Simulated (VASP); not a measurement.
# Si5Ge (F-43m) in VASP: single point with PBE

Aim: the single point of Si5Ge with PBE.

Everything below comes from runs of VASP 6.6.1. Logs are shortened: lines on timing, memory, paths and dates and some standing lists are left out, and cuts for length are marked.

### 1 The cell of the first run

It takes space group F-43m (No. 216, cubic). The conventional cell has a = 7.258 Å, b = 7.258 Å, c = 7.258 Å, α = 90.00°, β = 90.00°, γ = 90.00°. Si (site symmetry -43m) has 12 Si at 3.01 Å and 4 Ge at 3.14 Å within 4.0 Å. Si (site symmetry 3m) has 9 Si at 2.56 to 3.01 Å and 3 Ge at 3.01 Å within 3.4 Å. Within 4.0 Å of Ge (site symmetry -43m) lie 16 Si at 3.01 to 3.14 Å.

### 2 Single point, PBE

INCAR reads:

```
PREC     = Accurate       # precision mode
ENCUT    = 500            # plane-wave cutoff, eV
EDIFF    = 1E-6           # SCF threshold, eV
ISMEAR   = 0              # smearing method
SIGMA    = 0.1            # smearing width, eV
LREAL    = F              # projectors in reciprocal space
LASPH    = T              # aspherical terms in the spheres
NELM     = 120            # most SCF steps
ALGO     = Normal         # electronic algorithm
ISIF     = 2              # what is computed and relaxed
LWAVE    = F              # write WAVECAR
LCHARG   = T              # write CHGCAR
GGA      = PE             # functional
LELF     = T              # ELF
LVHAR    = T            
NBANDS   = 26             # bands
GGA_COMPAT= F
```

KPOINTS reads:

```
Automatic mesh
0
Gamma
  10 10 10
```

POSCAR reads:

```
Si5Ge
1.0
    0.0000000000      3.6288950583      3.6288950583
    3.6288950583      0.0000000000      3.6288950583
    3.6288950583      3.6288950583      0.0000000000
Si Ge
5 1
Direct
    0.2500000000      0.2500000000      0.2500000000
    0.6247997913      0.1256006261      0.6247997913
    0.6247997913      0.6247997913      0.1256006261
    0.6247997913      0.6247997913      0.6247997913
    0.1256006261      0.6247997913      0.6247997913
    0.0000000000      0.0000000000      0.0000000000
```

Potentials or basis: VASP PAW PBE potentials, release 64 (Si, Ge_d).

Started as:

```
> cat potpaw_PBE.64/Si/POTCAR potpaw_PBE.64/Ge_d/POTCAR > POTCAR
> mpirun -np 1 vasp_std > vasp.out
```

OUTCAR:

```text
PREC = Accurate
   ENCUT = 500
   EDIFF = 1E-6
   ISMEAR = 0
   LREAL = F
   LASPH = T
   NELM = 120
   ISIF = 2
   GGA = PE

 ion  position               nearest neighbor table
   1  0.250  0.250  0.250-   2 3.01   3 3.01   5 3.01   2 3.01   5 3.01   3 3.01   4 3.01   5 3.01
                             2 3.01   3 3.01   4 3.01   4 3.01
   2  0.625  0.126  0.625-   3 2.56   4 2.56   5 2.56   5 2.57   3 2.57   4 2.57   1 3.01   1 3.01
                             1 3.01   6 3.01   6 3.01   6 3.01
   3  0.625  0.625  0.126-   2 2.56   4 2.56   5 2.56   2 2.57   5 2.57   4 2.57   1 3.01   1 3.01
                             1 3.01   6 3.01   6 3.01   6 3.01
   4  0.625  0.625  0.625-   2 2.56   3 2.56   5 2.56   5 2.57   2 2.57   3 2.57   1 3.01   1 3.01
                             1 3.01   6 3.01   6 3.01   6 3.01
   5  0.126  0.625  0.625-   2 2.56   3 2.56   4 2.56   2 2.57   3 2.57   4 2.57   1 3.01   1 3.01
                             1 3.01   6 3.01   6 3.01   6 3.01
   6  0.000  0.000  0.000-   2 3.01   3 3.01   4 3.01   3 3.01   4 3.01   5 3.01   2 3.01   4 3.01
                             5 3.01   2 3.01   3 3.01   5 3.01

  LATTYP: Found a face centered cubic cell.
 ALAT       =     7.2577901166

  Lattice vectors:

 A1 = (   0.0000000000,   3.6288950583,   3.6288950583)
 A2 = (   3.6288950583,   0.0000000000,   3.6288950583)
 A3 = (   3.6288950583,   3.6288950583,   0.0000000000)

Analysis of symmetry for initial positions (statically):
=====================================================================
 Subroutine PRICEL returns:
 Original cell was already a primitive cell.

 Routine SETGRP: Setting up the symmetry group for a
 face centered cubic supercell.

 Subroutine GETGRP returns: Found 24 space group operations
 (whereof 24 operations were pure point group operations)
 out of a pool of 48 trial point group operations.

The static configuration has the point symmetry T_d .

Analysis of symmetry for dynamics (positions and initial velocities):
=====================================================================
 Subroutine PRICEL returns:
 Original cell was already a primitive cell.

 Routine SETGRP: Setting up the symmetry group for a
 face centered cubic supercell.

 Subroutine GETGRP returns: Found 24 space group operations
 (whereof 24 operations were pure point group operations)
 out of a pool of 48 trial point group operations.

The dynamic configuration has the point symmetry T_d .

 Subroutine INISYM returns: Found 24 space group operations
 (whereof 24 operations are pure point group operations),
 and found     1 'primitive' translations

----------------------------------------------------------------------------------------

                                     Primitive cell

  volume of cell :      95.5770

  direct lattice vectors                    reciprocal lattice vectors
     0.000000000  3.628895058  3.628895058    -0.137782987  0.137782987  0.137782987
     3.628895058  0.000000000  3.628895058     0.137782987 -0.137782987  0.137782987
     3.628895058  3.628895058  0.000000000     0.137782987  0.137782987 -0.137782987

  length of vectors
     5.132032608  5.132032608  5.132032608     0.238647134  0.238647134  0.238647134

  position of ions in fractional coordinates (direct lattice)
     0.250000000  0.250000000  0.250000000
     0.624799791  0.125600626  0.624799791
     0.624799791  0.624799791  0.125600626
     0.624799791  0.624799791  0.624799791
     0.125600626  0.624799791  0.624799791
     0.000000000  0.000000000  0.000000000

  ion indices of the primitive-cell ions
   primitive index   ion index
                 1           1
                 2           2
                 3           3
                 4           4
                 5           5
                 6           6

----------------------------------------------------------------------------------------

 KPOINTS: Automatic mesh

Automatic generation of k-mesh.
 Grid dimensions read from file:
 generate k-points for:   10   10   10

 Generating k-lattice:

  Cartesian coordinates                     Fractional coordinates (reciprocal lattice)
    -0.013778299  0.013778299  0.013778299     0.100000000  0.000000000  0.000000000
     0.013778299 -0.013778299  0.013778299     0.000000000  0.100000000  0.000000000
     0.013778299  0.013778299 -0.013778299     0.000000000  0.000000000  0.100000000

  Length of vectors
     0.023864713  0.023864713  0.023864713

  Shift w.r.t. Gamma in fractional coordinates (k-lattice)
     0.000000000  0.000000000  0.000000000

 Subroutine IBZKPT returns following result:
 ===========================================

 Found     47 irreducible k-points:

 Following reciprocal coordinates:
            Coordinates               Weight
  0.000000  0.000000  0.000000      1.000000
  0.100000  0.000000  0.000000      8.000000
  0.200000  0.000000  0.000000      8.000000
  0.300000  0.000000  0.000000      8.000000
  0.400000  0.000000  0.000000      8.000000
  0.500000  0.000000  0.000000      4.000000
[... 16 lines left out ...]
  0.300000  0.300000  0.000000      6.000000
  0.400000  0.300000  0.000000     24.000000
 [... further k-points ...]
   k-points           NKPTS =     47   k-points in BZ     NKDIM =     47   number of bands    NBANDS=     26
   number of dos      NEDOS =    301   number of ions     NIONS =      6
   total plane-waves  NPLWV =  64000
   dimension x,y,z NGX =    40 NGY =   40 NGZ =   40
   dimension x,y,z NGXF=    80 NGYF=   80 NGZF=   80
   ions per type =               5   1
   NGX,Y,Z   is equivalent  to a cutoff of  12.96, 12.96, 12.96 a.u.
   NGXF,Y,Z  is equivalent  to a cutoff of  25.92, 25.92, 25.92 a.u.
 SYSTEM =  unknown system
   PREC   = accura    normal or accurate (medium, high low for compatibility)
   ISTART =      0    job   : 0-new  1-cont  2-samecut
   ICHARG =      2    charge: 1-file 2-atom 10-const
   ISPIN  =      1    spin polarized calculation?
   LNONCOLLINEAR =      F non collinear calculations
   LSORBIT =      F    spin-orbit coupling
   LASPH  =      T    aspherical Exc in radial PAW
   ENCUT  =  500.0 eV  36.75 Ry    6.06 a.u.   9.36  9.36  9.36*2*pi/ulx,y,z
   NELM   =    120;   NELMIN=  2; NELMDL= -5     # of ELM steps
   EDIFF  = 0.1E-05   stopping-criterion for ELM
   LREAL  =      F    real-space projection
   EDIFFG = 0.1E-04   stopping-criterion for IOM
   NSW    =      0    number of steps for IOM
   IBRION =     -1    ionic relax: 0-MD 1-quasi-New 2-CG
   NFREE  =      0    steps in history (QN), initial steepest desc. (CG)
   ISIF   =      2    stress and relaxation
   ISYM   =      2    0-nonsym 1-usesym 2-fastsym
   POTIM  = 0.5000    time-step for ionic-motion
   TEBEG  =    0.0;   TEEND  =   0.0 temperature during run
   PSTRESS=    0.0 pullay stress
   NELECT =      34.0000    total number of electrons
   NUPDOWN=      -1.0000    fix difference up-down
   EMIN   =  10.00;   EMAX   =-10.00  energy-range for DOS
   EFERMI =   0.00;   METHOD = LEGACY
   ISMEAR =     0;   SIGMA  =   0.10  broadening in eV -4-tet -1-fermi 0-gaus
   EFERMI_NEDOS =   21; number of points for ismear=-14 and -15
   IALGO  =     38    algorithm
   IMIX   =      4    mixing-type and parameters
     AMIX     =   0.40;   BMIX     =  1.00
     AMIX_MAG =   1.60;   BMIX_MAG =  1.00
  volume/ion in A,a.u.               =      15.93       107.50
  Fermi-wavevector in a.u.,A,eV,Ry     =   1.159979  2.192042 18.307331  1.345551
  Thomas-Fermi vector in A             =   2.296566
   LORBIT       =      0    0 simple, 1 ext, 2 COOP (PROOUT), +10 PAW based schemes
   GGA     = PE    functional components
   LHFCALC =     F    Hartree Fock is set to
   AEXX    =    0.0000 exact exchange contribution
   IVDW    =     0    specifies the selected vdW correction
   LEPSILON=     F    determine dielectric tensor
   LRPA    =     F    only Hartree local field effects (RPA)
 non-spin polarized calculation
 Gauss-broadening in eV      SIGMA  =   0.10
  energy-cutoff  :      500.00
  volume of cell :       95.58
 maximum number of plane-waves:      2454
 NGX is ok and might be reduce to    40

 number of electron      33.9999993 magnetization

 Free energy of the ion-electron system (eV)
  ---------------------------------------------------
  ext. energy  EPLUGINS =         0.00000000
  ---------------------------------------------------
  free energy    TOTEN  =       -28.15181876 eV

  energy without entropy =      -28.14226794  energy(sigma->0) =      -28.14704335

 E-fermi :   8.8658     XC(G=0): -11.0054

 val. band max:        8.8356926720   @ k =   0.4000   0.2000   0.1000
 cond. band min:       8.8710459793   @ k =  -0.3000   0.4000   0.2000
 fundamental gap:      0.0353533073
 Fermi energy:         8.8658222531

 k-point     1 :       0.0000    0.0000    0.0000
  band No.  band energies     occupation
      1     -16.0125      2.00000
      2     -16.0125      2.00000
      3     -16.0121      2.00000
      4     -16.0121      2.00000
      5     -16.0121      2.00000
      6      -5.0469      2.00000
[... 18 lines left out ...]
     25      16.3088      0.00000
     26      16.3091      0.00000

 k-point     2 :       0.1000    0.0000    0.0000
  band No.  band energies     occupation
      1     -16.0125      2.00000
      2     -16.0125      2.00000
      3     -16.0121      2.00000
      4     -16.0121      2.00000
      5     -16.0121      2.00000
      6      -4.9665      2.00000
[... 18 lines left out ...]
     25      15.4227      0.00000
     26      16.3854      0.00000

 k-point     3 :       0.2000    0.0000    0.0000
  band No.  band energies     occupation
      1     -16.0125      2.00000
      2     -16.0125      2.00000
      3     -16.0121      2.00000
      4     -16.0120      2.00000
      5     -16.0120      2.00000
      6      -4.7263      2.00000
[... 572 lines left out ...]
 k-point    23 :       0.3000    0.3000    0.0000
  band No.  band energies     occupation
      1     -16.0128      2.00000
      2     -16.0124      2.00000
      3     -16.0123      2.00000
      4     -16.0117      2.00000
      5     -16.0117      2.00000
      6      -4.0882      2.00000
[... 18 lines left out ...]
     25      15.0994      0.00000
     26      15.4193      0.00000

 k-point    24 :       0.4000    0.3000    0.0000
  band No.  band energies     occupation
      1     -16.0128      2.00000
      2     -16.0124      2.00000
      3     -16.0123      2.00000
      4     -16.0116      2.00000
      5     -16.0115      2.00000
      6      -3.6969      2.00000
[... 18 lines left out ...]
     25      13.7472      0.00000
     26      14.8621      0.00000

 [... further k-points ...]

------------------------ aborting loop because EDIFF is reached ----------------------------------------

  FORCE on cell =-STRESS in cart. coord.  units (eV):
  Direction    XX          YY          ZZ          XY          YZ          ZX
  --------------------------------------------------------------------------------------
  -------------------------------------------------------------------------------------
  Total       -0.0260488     -0.0260488     -0.0260488      0.0000000      0.0000000      0.0000000
  in kB       -0.4366619     -0.4366619     -0.4366619      0.0000000      0.0000000      0.0000000
  external PRESSURE =      -0.4366619 kB  Pullay stress =       0.0000000 kB

 VOLUME and BASIS-vectors are now :
 -----------------------------------------------------------------------------
  energy-cutoff  :      500.00
  volume of cell :       95.58
      direct lattice vectors                 reciprocal lattice vectors
     0.000000000  3.628895058  3.628895058    -0.137782987  0.137782987  0.137782987
     3.628895058  0.000000000  3.628895058     0.137782987 -0.137782987  0.137782987
     3.628895058  3.628895058  0.000000000     0.137782987  0.137782987 -0.137782987

 POSITION                                       TOTAL-FORCE (eV/Angst)
 -----------------------------------------------------------------------------------
      1.81445      1.81445      1.81445        -0.000000     -0.000000     -0.000000
      2.72312      4.53467      2.72312        -0.001447      0.001447     -0.001447
      2.72312      2.72312      4.53467        -0.001447     -0.001447      0.001447
      4.53467      4.53467      4.53467         0.001447      0.001447      0.001447
      4.53467      2.72312      2.72312         0.001447     -0.001447     -0.001447
      0.00000      0.00000      0.00000        -0.000000     -0.000000     -0.000000
 -----------------------------------------------------------------------------------
    total drift:                                0.000000      0.000000     -0.000001

  FREE ENERGIE OF THE ION-ELECTRON SYSTEM (eV)
  ---------------------------------------------------
  free  energy   TOTEN  =       -28.1518187571 eV

  energy  without entropy=      -28.1422679450  energy(sigma->0) =      -28.14704335
```

Wall time 96 s (1 thread of Intel Xeon 8481C, shared host); peak memory 0.29 GiB.

Results:

```
Free energy            : -28.1518 eV
Pressure               : 0.0 GPa
Band gap on the k mesh : zero (bands 17 and 18 overlap by 3.01 eV)
```

Forces on the atoms (eV/Å):
```
Si   0.000  0.000  0.000
Si  -0.001  0.001 -0.001
Si  -0.001 -0.001  0.001
Si   0.001  0.001  0.001
Si   0.001 -0.001 -0.001
Ge   0.000  0.000  0.000
```

Levels at points of the mesh, in eV from the Fermi level:
| k point | band 13 | band 14 | band 15 | band 16 | band 17 | band 18 | band 19 | band 20 | band 21 | band 22 |
| --- | --- | --- | --- | --- | --- | --- | --- | --- | --- | --- |
| (0.00, 0.00, 0.00) | -5.11 | -5.11 | -4.60 | -2.20 | -2.20 | -2.09 | -2.09 | -2.09 | 5.26 | 5.26 |
| (0.50, 0.00, 0.00) | -5.23 | -2.25 | -1.37 | -0.54 | -0.54 | -0.37 | -0.37 | 2.83 | 3.44 | 3.81 |
| (0.50, 0.50, 0.00) | -1.42 | -0.33 | -0.33 | 0.19 | 0.19 | 0.24 | 0.42 | 1.91 | 1.99 | 2.02 |

The gap in the log of VASP goes by the Fermi energy; the results here count the filled bands.